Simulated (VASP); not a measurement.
# Ta2O5 (P2/m) in VASP: further runs

The runs below take Ta2O5 through single point, with LDA.

Everything below comes from runs of VASP 6.6.1. Logs are shortened: lines on timing, memory, paths and dates and some standing lists are left out, and cuts for length are marked.

## (1) The cell of the first run

Symmetry: P2/m, No. 10, monoclinic system. Conventional cell: a = 3.841 Å, b = 3.863 Å, c = 6.778 Å, α = 90.00°, β = 105.57°, γ = 90.00°. Within 2.5 Å of Ta (site symmetry m) lie 6 O at 1.90 to 2.21 Å. O (site symmetry m) has 2 Ta at 1.93 Å within 2.6 Å. O (site symmetry m) has 3 Ta at 1.98 to 2.21 Å and 2 O at 2.55 to 2.56 Å within 2.6 Å. O (site symmetry 2/m) has 2 Ta at 1.90 Å within 2.5 Å.

## (2) Single point, LDA

INCAR

```
PREC = Accurate
ENCUT = 600
EDIFF = 1E-6
ISMEAR = 0
SIGMA = 0.1
LREAL = F
LASPH = T
NELM = 120
ALGO = Normal
ISIF = 2
LWAVE = F
LCHARG = F
NBANDS = 35
GGA_COMPAT = F
```

KPOINTS

```
regular mesh
0
Gamma
  6 6 4
```

POSCAR

```
Ta2O5
1.0
    3.8414080139      0.0000000000      0.0000000000
    0.0000000000      3.8627157500      0.0000000000
   -1.8189421445      0.0000000000      6.5289594201
Ta O
2 5
Direct
    0.6495307300      0.0000000000      0.7913145300
    0.3504692700      0.0000000000      0.2086854700
    0.6621243000      0.5000000000      0.7983292900
    0.3378757000      0.5000000000      0.2016707100
    0.1897605700      0.0000000000      0.8706212500
    0.8102394300      0.0000000000      0.1293787500
    0.5000000000      0.0000000000      0.5000000000
```

Potentials or basis: VASP PAW LDA potentials, release 64 (Ta_pv, O).

Command:

```console
cat potpaw_LDA.64/Ta_pv/POTCAR potpaw_LDA.64/O/POTCAR > POTCAR
mpirun -np 1 vasp_std > vasp.out
```

OUTCAR:

```text
PREC = Accurate
   ENCUT = 600
   EDIFF = 1E-6
   ISMEAR = 0
   LREAL = F
   LASPH = T
   NELM = 120
   ISIF = 2

 ion  position               nearest neighbor table
   1  0.650  0.000  0.791-   7 1.90   3 1.93   3 1.93   5 1.98   5 2.00   6 2.21   2 3.33   2 3.34

   2  0.350  0.000  0.209-   7 1.90   4 1.93   4 1.93   6 1.98   6 2.00   5 2.21   1 3.33   1 3.34

   3  0.662  0.500  0.798-   1 1.93   1 1.93
   4  0.338  0.500  0.202-   2 1.93   2 1.93
   5  0.190  0.000  0.871-   1 1.98   1 2.00   2 2.21
   6  0.810  0.000  0.129-   2 1.98   2 2.00   1 2.21
   7  0.500  0.000  0.500-   1 1.90   2 1.90

  LATTYP: Found a simple monoclinic cell.
 ALAT       =     3.8414080139
 B/A-ratio  =     1.0055468557
 C/A-ratio  =     1.7643530617
 COS(beta)  =    -0.2683755528

  Lattice vectors:

 A1 = (   3.8414080139,   0.0000000000,   0.0000000000)
 A2 = (   0.0000000000,   3.8627157500,   0.0000000000)
 A3 = (  -1.8189421445,   0.0000000000,   6.5289594201)

Analysis of symmetry for initial positions (statically):
=====================================================================
 Subroutine PRICEL returns:
 Original cell was already a primitive cell.

 Routine SETGRP: Setting up the symmetry group for a
 simple monoclinic supercell.

 Subroutine GETGRP returns: Found  4 space group operations
 (whereof  4 operations were pure point group operations)
 out of a pool of  4 trial point group operations.

The static configuration has the point symmetry C_2h.

Analysis of symmetry for dynamics (positions and initial velocities):
=====================================================================
 Subroutine PRICEL returns:
 Original cell was already a primitive cell.

 Routine SETGRP: Setting up the symmetry group for a
 simple monoclinic supercell.

 Subroutine GETGRP returns: Found  4 space group operations
 (whereof  4 operations were pure point group operations)
 out of a pool of  4 trial point group operations.

The dynamic configuration has the point symmetry C_2h.

 Subroutine INISYM returns: Found  4 space group operations
 (whereof  4 operations are pure point group operations),
 and found     1 'primitive' translations

----------------------------------------------------------------------------------------

                                     Primitive cell

  volume of cell :      96.8784

  direct lattice vectors                    reciprocal lattice vectors
     3.841408014  0.000000000  0.000000000     0.260321215  0.000000000  0.072524456
     0.000000000  3.862715750  0.000000000     0.000000000  0.258885216  0.000000000
    -1.818942145  0.000000000  6.528959420     0.000000000  0.000000000  0.153163764

  length of vectors
     3.841408014  3.862715750  6.777599991     0.270234956  0.258885216  0.153163764

  position of ions in fractional coordinates (direct lattice)
     0.649530730  0.000000000  0.791314530
     0.350469270  0.000000000  0.208685470
     0.662124300  0.500000000  0.798329290
     0.337875700  0.500000000  0.201670710
     0.189760570  0.000000000  0.870621250
     0.810239430  0.000000000  0.129378750
     0.500000000  0.000000000  0.500000000

  ion indices of the primitive-cell ions
   primitive index   ion index
                 1           1
                 2           2
                 3           3
                 4           4
                 5           5
                 6           6
                 7           7

----------------------------------------------------------------------------------------

 KPOINTS: regular mesh

Automatic generation of k-mesh.
 Grid dimensions read from file:
 generate k-points for:    6    6    4

 Generating k-lattice:

  Cartesian coordinates                     Fractional coordinates (reciprocal lattice)
     0.043386869  0.000000000  0.012087409     0.166666667  0.000000000  0.000000000
     0.000000000  0.043147536  0.000000000     0.000000000  0.166666667  0.000000000
     0.000000000  0.000000000  0.038290941     0.000000000  0.000000000  0.250000000

  Length of vectors
     0.045039159  0.043147536  0.038290941

  Shift w.r.t. Gamma in fractional coordinates (k-lattice)
     0.000000000  0.000000000  0.000000000

 Subroutine IBZKPT returns following result:
 ===========================================

 Found     56 irreducible k-points:

 Following reciprocal coordinates:
            Coordinates               Weight
  0.000000  0.000000  0.000000      1.000000
  0.166667  0.000000  0.000000      2.000000
  0.333333  0.000000  0.000000      2.000000
  0.500000  0.000000  0.000000      1.000000
  0.000000  0.166667  0.000000      2.000000
  0.166667  0.166667  0.000000      4.000000
[... 16 lines left out ...]
  0.000000  0.166667  0.250000      4.000000
  0.166667  0.166667  0.250000      4.000000
 [... further k-points ...]
   k-points           NKPTS =     56   k-points in BZ     NKDIM =     56   number of bands    NBANDS=     35
   number of dos      NEDOS =    301   number of ions     NIONS =      7
   total plane-waves  NPLWV =  55296
   dimension x,y,z NGX =    32 NGY =   32 NGZ =   54
   dimension x,y,z NGXF=    64 NGYF=   64 NGZF=  108
   ions per type =               2   5
   NGX,Y,Z   is equivalent  to a cutoff of  13.85, 13.77, 13.25 a.u.
   NGXF,Y,Z  is equivalent  to a cutoff of  27.70, 27.54, 26.49 a.u.
 SYSTEM =  unknown system
   PREC   = accura    normal or accurate (medium, high low for compatibility)
   ISTART =      0    job   : 0-new  1-cont  2-samecut
   ICHARG =      2    charge: 1-file 2-atom 10-const
   ISPIN  =      1    spin polarized calculation?
   LNONCOLLINEAR =      F non collinear calculations
   LSORBIT =      F    spin-orbit coupling
   LASPH  =      T    aspherical Exc in radial PAW
   ENCUT  =  600.0 eV  44.10 Ry    6.64 a.u.   7.67  7.71 13.54*2*pi/ulx,y,z
   NELM   =    120;   NELMIN=  2; NELMDL= -5     # of ELM steps
   EDIFF  = 0.1E-05   stopping-criterion for ELM
   LREAL  =      F    real-space projection
   EDIFFG = 0.1E-04   stopping-criterion for IOM
   NSW    =      0    number of steps for IOM
   IBRION =     -1    ionic relax: 0-MD 1-quasi-New 2-CG
   NFREE  =      0    steps in history (QN), initial steepest desc. (CG)
   ISIF   =      2    stress and relaxation
   ISYM   =      2    0-nonsym 1-usesym 2-fastsym
   POTIM  = 0.5000    time-step for ionic-motion
   TEBEG  =    0.0;   TEEND  =   0.0 temperature during run
   PSTRESS=    0.0 pullay stress
   NELECT =      52.0000    total number of electrons
   NUPDOWN=      -1.0000    fix difference up-down
   EMIN   =  10.00;   EMAX   =-10.00  energy-range for DOS
   EFERMI =   0.00;   METHOD = LEGACY
   ISMEAR =     0;   SIGMA  =   0.10  broadening in eV -4-tet -1-fermi 0-gaus
   EFERMI_NEDOS =   21; number of points for ismear=-14 and -15
   IALGO  =     38    algorithm
   IMIX   =      4    mixing-type and parameters
     AMIX     =   0.40;   BMIX     =  1.00
     AMIX_MAG =   1.60;   BMIX_MAG =  1.00
  volume/ion in A,a.u.               =      13.84        93.40
  Fermi-wavevector in a.u.,A,eV,Ry     =   1.330455  2.514196 24.083820  1.770111
  Thomas-Fermi vector in A             =   2.459541
   LORBIT       =      0    0 simple, 1 ext, 2 COOP (PROOUT), +10 PAW based schemes
   GGA     = CA    functional components
   LHFCALC =     F    Hartree Fock is set to
   AEXX    =    0.0000 exact exchange contribution
   IVDW    =     0    specifies the selected vdW correction
   LEPSILON=     F    determine dielectric tensor
   LRPA    =     F    only Hartree local field effects (RPA)
 non-spin polarized calculation
 Gauss-broadening in eV      SIGMA  =   0.10
  energy-cutoff  :      600.00
  volume of cell :       96.88
 maximum number of plane-waves:      3260
   NGX = 15   NGY = 15   NGZ = 27

 number of electron      51.9999987 magnetization

 Free energy of the ion-electron system (eV)
  ---------------------------------------------------
  ext. energy  EPLUGINS =         0.00000000
  ---------------------------------------------------
  free energy    TOTEN  =       -74.19524800 eV

  energy without entropy =      -74.19524800  energy(sigma->0) =      -74.19524800

 E-fermi :   1.2669     XC(G=0): -10.4746

 val. band max:        0.7734618404   @ k =   0.5000   0.5000   0.5000
 cond. band min:       2.8373480764   @ k =   0.0000   0.0000   0.5000
 fundamental gap:      2.0638862360
 Fermi energy:         1.2669459906

 k-point     1 :       0.0000    0.0000    0.0000
  band No.  band energies     occupation
      1     -33.7086      2.00000
      2     -33.5210      2.00000
      3     -33.4629      2.00000
      4     -33.4571      2.00000
      5     -33.3285      2.00000
      6     -33.3075      2.00000
[... 27 lines left out ...]
     34       7.9962      0.00000
     35       8.1750      0.00000

 k-point     2 :       0.1667    0.0000    0.0000
  band No.  band energies     occupation
      1     -33.7036      2.00000
      2     -33.5593      2.00000
      3     -33.4835      2.00000
      4     -33.4596      2.00000
      5     -33.3260      2.00000
      6     -33.3077      2.00000
[... 27 lines left out ...]
     34       7.9988      0.00000
     35       8.5016      0.00000

 k-point     3 :       0.3333    0.0000    0.0000
  band No.  band energies     occupation
      1     -33.6982      2.00000
      2     -33.6260      2.00000
      3     -33.5198      2.00000
      4     -33.4733      2.00000
      5     -33.3200      2.00000
      6     -33.3090      2.00000
[... 27 lines left out ...]
     34       7.8534      0.00000
     35       8.9005      0.00000
[... 723 lines left out ...]
 k-point    23 :       0.0000    0.1667    0.2500
  band No.  band energies     occupation
      1     -33.6770      2.00000
      2     -33.5215      2.00000
      3     -33.4902      2.00000
      4     -33.4575      2.00000
      5     -33.3583      2.00000
      6     -33.3397      2.00000
[... 27 lines left out ...]
     34       7.4049      0.00000
     35       8.8401      0.00000

 k-point    24 :       0.1667    0.1667    0.2500
  band No.  band energies     occupation
      1     -33.6607      2.00000
      2     -33.5665      2.00000
      3     -33.5011      2.00000
      4     -33.4746      2.00000
      5     -33.3551      2.00000
      6     -33.3405      2.00000
[... 27 lines left out ...]
     34       7.7217      0.00000
     35       9.3122      0.00000

 [... further k-points ...]
[... 5 lines left out ...]
  --------------------------------------------------------------------------------------
  -------------------------------------------------------------------------------------
  Total       -2.9181734     -2.5528057     -3.0186554      0.0000000      0.0000000     -0.0488890
  in kB      -48.2608005    -42.2183424    -49.9225735      0.0000000      0.0000000     -0.8085274
  external PRESSURE =     -46.8005721 kB  Pullay stress =       0.0000000 kB

 VOLUME and BASIS-vectors are now :
 -----------------------------------------------------------------------------
  energy-cutoff  :      600.00
  volume of cell :       96.88
      direct lattice vectors                 reciprocal lattice vectors
     3.841408014  0.000000000  0.000000000     0.260321215  0.000000000  0.072524456
     0.000000000  3.862715750  0.000000000     0.000000000  0.258885216  0.000000000
    -1.818942145  0.000000000  6.528959420     0.000000000  0.000000000  0.153163764

 POSITION                                       TOTAL-FORCE (eV/Angst)
 -----------------------------------------------------------------------------------
      1.05576      0.00000      5.16646        -0.030411     -0.000000      0.157104
      0.96671      0.00000      1.36250         0.030411      0.000000     -0.157104
      1.09137      1.93136      5.21226        -0.009748      0.000000      0.010526
      0.93109      1.93136      1.31670         0.009748     -0.000000     -0.010526
     -0.85466      0.00000      5.68425        -0.001674      0.000000      0.063699
      2.87713      0.00000      0.84471         0.001674      0.000000     -0.063699
      1.01123      0.00000      3.26448        -0.000000      0.000000      0.000000
 -----------------------------------------------------------------------------------
    total drift:                                0.000000      0.000000      0.000000

  FREE ENERGIE OF THE ION-ELECTRON SYSTEM (eV)
  ---------------------------------------------------
  free  energy   TOTEN  =       -74.1952480023 eV

  energy  without entropy=      -74.1952480023  energy(sigma->0) =      -74.19524800
```

Run time: 4.8 min. Hardware: 1 thread of Oxide Virtual Turin-like, shared host; peak memory 0.28 GiB.

Results:

```yaml
Free_energy: -74.1952 eV
Pressure: -4.7 GPa
Largest_force: 0.160 eV/Å
Band_gap_on_the_k_mesh: 2.06 eV (least direct gap 2.74 eV)
```

Forces in eV/Å, atoms in the order of the input:
```
Ta  -0.030  0.000  0.157
Ta   0.030  0.000 -0.157
O   -0.010  0.000  0.011
O    0.010  0.000 -0.011
O   -0.002  0.000  0.064
O    0.002  0.000 -0.064
O    0.000  0.000  0.000
```

Levels at points of the mesh, in eV from the valence-band top:
```csv
k point,band 23,band 24,band 25,band 26,band 27,band 28,band 29,band 30
"(0.00, 0.00, 0.00)",-0.95,-0.85,-0.64,-0.63,2.10,2.50,2.65,4.19
"(0.50, 0.00, 0.00)",-1.22,-1.16,-0.98,-0.79,2.36,3.01,3.94,4.53
"(0.00, 0.50, 0.00)",-2.41,-1.85,-1.69,-0.32,4.20,5.38,5.58,5.64
"(0.50, 0.50, 0.00)",-1.99,-0.63,-0.12,-0.03,3.08,4.85,5.50,6.08
"(0.00, 0.00, 0.50)",-0.94,-0.91,-0.82,-0.81,2.06,2.55,2.63,4.02
"(0.50, 0.00, 0.50)",-1.25,-1.10,-0.98,-0.78,2.39,2.95,3.80,4.54
"(0.00, 0.50, 0.50)",-2.30,-1.81,-1.37,-0.35,4.01,5.33,5.41,5.61
"(0.50, 0.50, 0.50)",-2.01,-0.72,-0.13,0.00,3.02,4.91,5.47,6.08
```

Caveat: the cell stands under tension; spin-orbit coupling is left out, which moves the levels of the heavy elements. A k mesh can miss the band edges.

## (3) Single point, LDA

This run uses another cell than the first one, of 13.49 Å³/atom.

INCAR

```
SYSTEM = Ta2O5
PREC = Accurate
ENCUT = 600
EDIFF = 1E-6
ISMEAR = 0
SIGMA = 0.01
LREAL = .False.
LASPH = .True.
NELM = 120
ALGO = Normal
ISIF = 2
LWAVE = .False.
LCHARG = .False.
GGA = CA
NBANDS = 35
GGA_COMPAT = .False.
```

KPOINTS

```
regular mesh
0
Gamma
  8 8 4
  0 0 0
```

POSCAR

```
Ta2O5
1.0
    3.8100292924      0.0000000000     -0.0289520227
    0.0000000000      3.8370788211      0.0000000000
   -1.8532826802      0.0000000000      6.4741390308
Ta O
2 5
Direct
    0.6462741381      0.0000000000      0.7923884905
    0.3537258619      0.0000000000      0.2076115095
    0.6506219495      0.5000000000      0.8005408384
    0.3493780505      0.5000000000      0.1994591616
    0.1854766931      0.0000000000      0.8707376717
    0.8145233069      0.0000000000      0.1292623283
    0.5000000000      0.0000000000      0.5000000000
```

Potentials or basis: VASP PAW LDA potentials, release 64 (Ta_pv, O).

Command:

```console
cat potpaw_LDA.64/Ta_pv/POTCAR potpaw_LDA.64/O/POTCAR > POTCAR
mpirun -np 1 vasp_std > vasp.out
```

Run time: 7.3 min. Hardware: 1 thread of Oxide Virtual Turin-like, shared host; peak memory 0.35 GiB.

It converged, with:

```yaml
Free_energy: -74.2203 eV
Pressure: 1.3 GPa
Largest_force: 0.051 eV/Å
Band_gap_on_the_k_mesh: 2.09 eV (least direct gap 2.69 eV)
```

Forces in eV/Å, atoms in the order of the input:
```
Ta   0.001  0.000  0.051
Ta  -0.001  0.000 -0.051
O    0.000  0.000  0.007
O    0.000  0.000 -0.007
O    0.000  0.000  0.001
O    0.000  0.000 -0.001
O    0.000  0.000  0.000
```

Stress tensor (GPa, compression positive):
```
1.05 0.00 0.00
0.00 1.67 0.00
0.00 0.00 1.18
```

Levels at points of the mesh, in eV from the valence-band top:
```tsv
k point	band 23	band 24	band 25	band 26	band 27	band 28	band 29	band 30
(0.00, 0.00, 0.00)	-0.90	-0.84	-0.62	-0.56	2.13	2.57	2.77	4.32
(0.50, 0.00, 0.00)	-1.12	-1.10	-0.97	-0.78	2.48	3.11	4.01	4.69
(0.00, 0.50, 0.00)	-2.43	-1.83	-1.72	-0.32	4.33	5.54	5.76	5.82
(0.50, 0.50, 0.00)	-2.01	-0.67	-0.11	0.00	3.19	5.08	5.66	6.28
(0.00, 0.00, 0.50)	-0.92	-0.90	-0.80	-0.71	2.09	2.62	2.72	4.16
(0.50, 0.00, 0.50)	-1.12	-1.09	-0.97	-0.78	2.48	3.11	4.01	4.69
(0.00, 0.50, 0.50)	-2.31	-1.89	-1.40	-0.32	4.15	5.52	5.54	5.79
(0.50, 0.50, 0.50)	-2.01	-0.68	-0.11	0.00	3.19	5.08	5.66	6.28
```

Caveat: spin-orbit coupling is left out, which moves the levels of the heavy elements. A k mesh can miss the band edges.
